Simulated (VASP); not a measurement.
A run of VASP 6.6.1 is set up as follows.

File INCAR:

```
SYSTEM = TiH5
  PREC = Accurate
  ENCUT = 500
  EDIFF = 1E-7
  ISMEAR = 0
  SIGMA = 0.2
  LREAL = .False.
  LASPH = .True.
  NELM = 120
  ALGO = Normal
  ISIF = 3
  LWAVE = .False.
  LCHARG = .False.
  GGA = PE
  IBRION = 2
  NSW = 36
  EDIFFG = -0.08
  GGA_COMPAT = .False.
  NELMIN = 4
```

The input KPOINTS:

```
Automatic mesh
0
Gamma
  5 5 4
  0 0 0
```

POSCAR

```
TiH5
1.0
    3.9916867800      0.0000000000      0.0000000000
   -1.9958433900      3.4569021600      0.0000000000
    0.0000000000      0.0000000000      4.6010650900
Ti H
1 5
Direct
    0.6666666700      0.3333333300      0.5000000000
    0.2474458000      0.7525542000      0.5000000000
    0.2474458000      0.4948915900      0.5000000000
    0.5051084100      0.7525542000      0.5000000000
    0.6666666700      0.3333333300      0.1115167400
    0.6666666700      0.3333333300      0.8884832600
```

Potentials or basis: VASP PAW PBE potentials, release 64 (Ti_sv, H).

The run is started by

```bash
$ cat potpaw_PBE.64/Ti_sv/POTCAR potpaw_PBE.64/H/POTCAR > POTCAR
$ mpirun -np 1 vasp_std > vasp.out
```

Q: Predict the relaxed cell.

A: a = 3.751 Å, b = 3.751 Å, c = 4.985 Å, α = 90.00°, β = 90.00°, γ = 120.00°.

Q: Estimate the space group after relaxing (to 0.1 Å).

A: P6/mmm (No. 191).

Q: What does it give for the band gap on the k mesh?

A: Zero (an odd number of electrons rules out a gap without spin polarisation).

Q: Estimate the relaxed volume.

A: 10.12 Å³/atom.

Final structure:
```yaml
crystal:
  lattice:
    - [3.75110, 0.00000, 0.00000]
    - [-1.87555, 3.24855, 0.00000]
    - [0.00000, 0.00000, 4.98498]
  atoms:
    - { symbol: Ti, position: [0.66667, 0.33333, 0.50000] }
    - { symbol: H, position: [0.16695, 0.83305, 0.50000] }
    - { symbol: H, position: [0.16695, 0.33391, 0.50000] }
    - { symbol: H, position: [0.66609, 0.83305, 0.50000] }
    - { symbol: H, position: [0.66667, 0.33333, 0.08304] }
    - { symbol: H, position: [0.66667, 0.33333, 0.91696] }
```

Caveat: the k points lie up to 0.39 Å⁻¹ apart in the final cell, too coarse for converged energies and pressures of a metal; an odd number of electrons without spin polarisation forces a metal; a magnetic or distorted state may lie lower.

Timing: the PBE cell relaxation behind this (6 atoms in its input) took 2.6 min on one MPI rank of Intel Xeon (Emerald Rapids). The host was shared with other jobs, which can slow a run.
